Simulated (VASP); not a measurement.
# CuO (Cccm) in VASP: notebook, part 2 of 2

VASP 6.6.1. Earlier steps stand in the parts before.

**4. Single point, RPBE**

This run uses another cell than the first one, of 11.61 Å³/atom.

INCAR reads:

```
PREC = Accurate
ENCUT = 1340
EDIFF = 1E-6
ISMEAR = -1
SIGMA = 0.05
LREAL = False
LASPH = True
NELM = 120
ALGO = Normal
ISIF = 2
LWAVE = False
LCHARG = False
GGA = RP
NBANDS = 33
GGA_COMPAT = False
```

KPOINTS reads:

```
regular mesh
0
Gamma
  9 9 5
```

POSCAR reads:

```
CuO
1.0
    2.1122989297     -2.1172812578      0.0000000000
    2.1122989297      2.1172812578      0.0000000000
    0.0000000000      0.0000000000      5.1921356276
Cu O
2 2
Direct
    0.5000000000      0.0000000000      0.0000000000
    0.0000000000      0.5000000000      0.5000000000
    0.5000000000      0.5000000000      0.2500000000
    0.5000000000      0.5000000000      0.7500000000
```

Potentials or basis: VASP PAW PBE potentials, release 64 (Cu_sv_GW, O_h).

The run is started by

```sh
cat potpaw_PBE.64/Cu_sv_GW/POTCAR potpaw_PBE.64/O_h/POTCAR > POTCAR
mpirun -np 1 vasp_std > vasp.out
```

OUTCAR:

```text
PREC = Accurate
   ENCUT = 1340
   EDIFF = 1E-6
   ISMEAR = -1
   LREAL = False
   LASPH = True
   NELM = 120
   ISIF = 2
   GGA = RP

 ion  position               nearest neighbor table
   1  0.500  0.000  0.000-   3 1.98   4 1.98   3 1.98   4 1.98
   2  0.000  0.500  0.500-   3 1.98   4 1.98   3 1.98   4 1.98
   3  0.500  0.500  0.250-   1 1.98   2 1.98   1 1.98   2 1.98
   4  0.500  0.500  0.750-   1 1.98   2 1.98   1 1.98   2 1.98

  LATTYP: Found a base centered orthorhombic cell.
 ALAT       =     4.2245978594
 B/A-ratio  =     1.0023587230
 C/A-ratio  =     1.2290248209

  Lattice vectors:

 A1 = (   2.1122989297,  -2.1172812578,   0.0000000000)
 A2 = (   2.1122989297,   2.1172812578,   0.0000000000)
 A3 = (   0.0000000000,   0.0000000000,   5.1921356276)

Analysis of symmetry for initial positions (statically):
=====================================================================
 Subroutine PRICEL returns:
 Original cell was already a primitive cell.

 Routine SETGRP: Setting up the symmetry group for a
 base centered orthorhombic supercell.

 Subroutine GETGRP returns: Found  8 space group operations
 (whereof  4 operations were pure point group operations)
 out of a pool of  8 trial point group operations.

The static configuration has the point symmetry C_2h.
 The point group associated with its full space group is D_2h.

Analysis of symmetry for dynamics (positions and initial velocities):
=====================================================================
 Subroutine PRICEL returns:
 Original cell was already a primitive cell.

 Routine SETGRP: Setting up the symmetry group for a
 base centered orthorhombic supercell.

 Subroutine GETGRP returns: Found  8 space group operations
 (whereof  4 operations were pure point group operations)
 out of a pool of  8 trial point group operations.

The dynamic configuration has the point symmetry C_2h.
 The point group associated with its full space group is D_2h.

 Subroutine INISYM returns: Found  8 space group operations
 (whereof  4 operations are pure point group operations),
 and found     1 'primitive' translations

----------------------------------------------------------------------------------------

                                     Primitive cell

  volume of cell :      46.4419

  direct lattice vectors                    reciprocal lattice vectors
     2.112298930 -2.117281258  0.000000000     0.236708921 -0.236151904  0.000000000
     2.112298930  2.117281258  0.000000000     0.236708921  0.236151904  0.000000000
     0.000000000  0.000000000  5.192135628     0.000000000  0.000000000  0.192598975

  length of vectors
     2.990766907  2.990766907  5.192135628     0.334363328  0.334363328  0.192598975

  position of ions in fractional coordinates (direct lattice)
     0.500000000  1.000000000  0.000000000
     1.000000000  0.500000000  0.500000000
     0.500000000  0.500000000  0.250000000
     0.500000000  0.500000000  0.750000000

  ion indices of the primitive-cell ions
   primitive index   ion index
                 1           1
                 2           2
                 3           3
                 4           4

----------------------------------------------------------------------------------------

 KPOINTS: regular mesh

Automatic generation of k-mesh.
 Grid dimensions read from file:
 generate k-points for:    9    9    5

 Generating k-lattice:

  Cartesian coordinates                     Fractional coordinates (reciprocal lattice)
     0.026300991 -0.026239100  0.000000000     0.111111111 -0.000000000  0.000000000
     0.026300991  0.026239100  0.000000000    -0.000000000  0.111111111  0.000000000
     0.000000000  0.000000000  0.038519795     0.000000000  0.000000000  0.200000000

  Length of vectors
     0.037151481  0.037151481  0.038519795

  Shift w.r.t. Gamma in fractional coordinates (k-lattice)
     0.000000000  0.000000000  0.000000000

 Subroutine IBZKPT returns following result:
 ===========================================

 Found     75 irreducible k-points:

 Following reciprocal coordinates:
            Coordinates               Weight
  0.000000  0.000000  0.000000      1.000000
  0.111111 -0.000000  0.000000      4.000000
  0.222222 -0.000000  0.000000      4.000000
  0.333333 -0.000000  0.000000      4.000000
  0.444444 -0.000000  0.000000      4.000000
  0.111111  0.111111  0.000000      2.000000
[... 16 lines left out ...]
 -0.333333  0.333333  0.000000      2.000000
  0.444444  0.444444  0.000000      2.000000
 [... further k-points ...]
   k-points           NKPTS =     75   k-points in BZ     NKDIM =     75   number of bands    NBANDS=     33
   number of dos      NEDOS =    301   number of ions     NIONS =      4
   total plane-waves  NPLWV =  82944
   dimension x,y,z NGX =    36 NGY =   36 NGZ =   64
   dimension x,y,z NGXF=    72 NGYF=   72 NGZF=  128
   ions per type =               2   2
   NGX,Y,Z   is equivalent  to a cutoff of  20.01, 20.01, 20.49 a.u.
   NGXF,Y,Z  is equivalent  to a cutoff of  40.02, 40.02, 40.98 a.u.
 SYSTEM =  unknown system
   PREC   = accura    normal or accurate (medium, high low for compatibility)
   ISTART =      0    job   : 0-new  1-cont  2-samecut
   ICHARG =      2    charge: 1-file 2-atom 10-const
   ISPIN  =      1    spin polarized calculation?
   LNONCOLLINEAR =      F non collinear calculations
   LSORBIT =      F    spin-orbit coupling
   LASPH  =      T    aspherical Exc in radial PAW
   ENCUT  = 1340.0 eV  98.49 Ry    9.92 a.u.   8.93  8.93 15.50*2*pi/ulx,y,z
   NELM   =    120;   NELMIN=  2; NELMDL= -5     # of ELM steps
   EDIFF  = 0.1E-05   stopping-criterion for ELM
   LREAL  =      F    real-space projection
   EDIFFG = 0.1E-04   stopping-criterion for IOM
   NSW    =      0    number of steps for IOM
   IBRION =     -1    ionic relax: 0-MD 1-quasi-New 2-CG
   NFREE  =      0    steps in history (QN), initial steepest desc. (CG)
   ISIF   =      2    stress and relaxation
   ISYM   =      2    0-nonsym 1-usesym 2-fastsym
   POTIM  = 0.5000    time-step for ionic-motion
   TEBEG  =    0.0;   TEEND  =   0.0 temperature during run
   PSTRESS=    0.0 pullay stress
   NELECT =      50.0000    total number of electrons
   NUPDOWN=      -1.0000    fix difference up-down
   EMIN   =  10.00;   EMAX   =-10.00  energy-range for DOS
   EFERMI =   0.00;   METHOD = LEGACY
   ISMEAR =    -1;   SIGMA  =   0.05  broadening in eV -4-tet -1-fermi 0-gaus
   EFERMI_NEDOS =   21; number of points for ismear=-14 and -15
   IALGO  =     38    algorithm
   IMIX   =      4    mixing-type and parameters
     AMIX     =   0.40;   BMIX     =  1.00
     AMIX_MAG =   1.60;   BMIX_MAG =  1.00
  volume/ion in A,a.u.               =      11.61        78.35
  Fermi-wavevector in a.u.,A,eV,Ry     =   1.677882  3.170738 38.304336  2.815289
  Thomas-Fermi vector in A             =   2.762070
   LORBIT       =      0    0 simple, 1 ext, 2 COOP (PROOUT), +10 PAW based schemes
   GGA     = RP    functional components
   LHFCALC =     F    Hartree Fock is set to
   AEXX    =    0.0000 exact exchange contribution
   IVDW    =     0    specifies the selected vdW correction
   LEPSILON=     F    determine dielectric tensor
   LRPA    =     F    only Hartree local field effects (RPA)
 non-spin polarized calculation
  energy-cutoff  :     1340.00
  volume of cell :       46.44
 maximum number of plane-waves:      5211
   NGX = 17   NGY = 17   NGZ = 31

 number of electron      50.0000007 magnetization

 Free energy of the ion-electron system (eV)
  ---------------------------------------------------
  ext. energy  EPLUGINS =         0.00000000
  ---------------------------------------------------
  free energy    TOTEN  =       -18.21419195 eV

  energy without entropy =      -18.19465736  energy(sigma->0) =      -18.20442466

 E-fermi :   4.8531     XC(G=0): -11.1228

 val. band max:        4.8263616309   @ k =   0.1111   0.1111   0.4000
 cond. band min:       4.8677642881   @ k =   0.4444  -0.0000   0.2000
 fundamental gap:      0.0414026572
 Fermi energy:         4.8530965504

 k-point     1 :       0.0000    0.0000    0.0000
  band No.  band energies     occupation
      1    -107.8634      2.00000
      2    -107.8632      2.00000
      3     -65.2747      2.00000
      4     -65.2747      2.00000
      5     -65.2469      2.00000
      6     -65.2425      2.00000
[... 25 lines left out ...]
     32      19.0448      0.00000
     33      19.6563      0.00000
[... 797 lines left out ...]
      3     -65.2838      2.00000
      4     -65.2817      2.00000
      5     -65.2433      2.00000
      6     -65.2432      2.00000
[... 25 lines left out ...]
     32      15.8408      0.00000
     33      16.6131      0.00000

 [... further k-points ...]
[... 5 lines left out ...]
  --------------------------------------------------------------------------------------
  -------------------------------------------------------------------------------------
  Total       -0.0516275     -0.0632902     -0.0569866      0.0000000      0.0000000      0.0000000
  in kB       -1.7810739     -2.1834177     -1.9659533      0.0000000      0.0000000      0.0000000
  external PRESSURE =      -1.9768150 kB  Pullay stress =       0.0000000 kB

 VOLUME and BASIS-vectors are now :
 -----------------------------------------------------------------------------
  energy-cutoff  :     1340.00
  volume of cell :       46.44
      direct lattice vectors                 reciprocal lattice vectors
     2.112298930 -2.117281258  0.000000000     0.236708921 -0.236151904  0.000000000
     2.112298930  2.117281258  0.000000000     0.236708921  0.236151904  0.000000000
     0.000000000  0.000000000  5.192135628     0.000000000  0.000000000  0.192598975

 POSITION                                       TOTAL-FORCE (eV/Angst)
 -----------------------------------------------------------------------------------
      1.05615     -1.05864      0.00000         0.000000     -0.000000     -0.000000
      1.05615      1.05864      2.59607        -0.000000     -0.000000     -0.000000
      2.11230      0.00000      1.29803        -0.000000      0.000000      0.000000
      2.11230      0.00000      3.89410        -0.000000      0.000000     -0.000000
 -----------------------------------------------------------------------------------
    total drift:                                0.000000     -0.000000     -0.000000

  FREE ENERGIE OF THE ION-ELECTRON SYSTEM (eV)
  ---------------------------------------------------
  free  energy   TOTEN  =       -18.2141919543 eV

  energy  without entropy=      -18.1946573615  energy(sigma->0) =      -18.20442466
```

stdout:

```text
POSCAR found type information on POSCAR CuO
 POSCAR found :  2 types and       4 ions
 scaLAPACK will be used
 -----------------------------------------------------------------------------
|                                                                             |
|                                                                             |
|     You enforced a specific xc type in the INCAR file but a different       |
|     I HOPE YOU KNOW WHAT YOU ARE DOING!                                     |
|                                                                             |
 -----------------------------------------------------------------------------

 LDA part: xc-table for (Slater+PW92), standard interpolation
 POSCAR, INCAR and KPOINTS ok, starting setup
 FFT: planning ... GRIDC
 FFT: planning ... GRID_SOFT
 FFT: planning ... GRID
 WAVECAR not read
 entering main loop
```

Run time: 7.9 min. Hardware: 1 thread of AMD EPYC 7R43 (Zen 3), shared host; peak memory 0.55 GiB.

Results:

```yaml
Free_energy: -18.2142 eV
Pressure: -0.2 GPa
Band_gap_on_the_k_mesh: zero (bands 25 and 26 overlap by 0.89 eV)
```

Levels at points of the mesh, in eV from the Fermi level:
```
           k point  band 23  band 24  band 25  band 26  band 27  band 28
(0.00, 0.00, 0.00)    -2.14    -1.77     0.67     0.67     1.32     6.08
```

Caveat: the PAW data sets were made with another functional, which shifts forces and pressure a little; semilocal functionals often make such compounds metallic where correlation or magnetic order opens a gap, which also shifts bond lengths.

**5. The runs side by side**

| level | potentials or basis | U | cell | cutoff (eV) | gap on the mesh (eV) | pressure (GPa) |
| --- | --- | --- | --- | --- | --- | --- |
| LDA+U | VASP PAW LDA potentials, release 64 (Cu_sv_GW, O) | Cu d U = 4.5 eV | a = 2.866, b = 2.866, c = 5.065 Å, angles 90.0, 90.0, 90.6°, 4 atoms | 820 | none | -2.9 |
| PBE | VASP PAW PBE potentials, release 64 (Cu_sv_GW, O_h) | - | a = 2.903, b = 2.903, c = 5.137 Å, angles 90.0, 90.0, 90.3°, 4 atoms | 1340 | none | 4.9 |
| RPBE | VASP PAW PBE potentials, release 64 (Cu_sv_GW, O_h) | - | a = 2.991, b = 2.991, c = 5.192 Å, angles 90.0, 90.0, 90.1°, 4 atoms | 1340 | none | -0.2 |

Alike in all rows: task single point; no spin polarisation; k mesh 9 × 9 × 5; smearing fermi-dirac 0.05 eV.

Caveats: semilocal functionals often make such compounds metallic where correlation or magnetic order opens a gap, which also shifts bond lengths (at least some runs); U without spin polarisation on a metal has little footing (at least some runs); the cell stands under pressure (at least some runs); the PAW data sets were made with another functional, which shifts forces and pressure a little (at least some runs).

Absolute energies hang on the potentials; compare differences alone.

The gap in the log of VASP goes by the Fermi energy; the results here count the filled bands.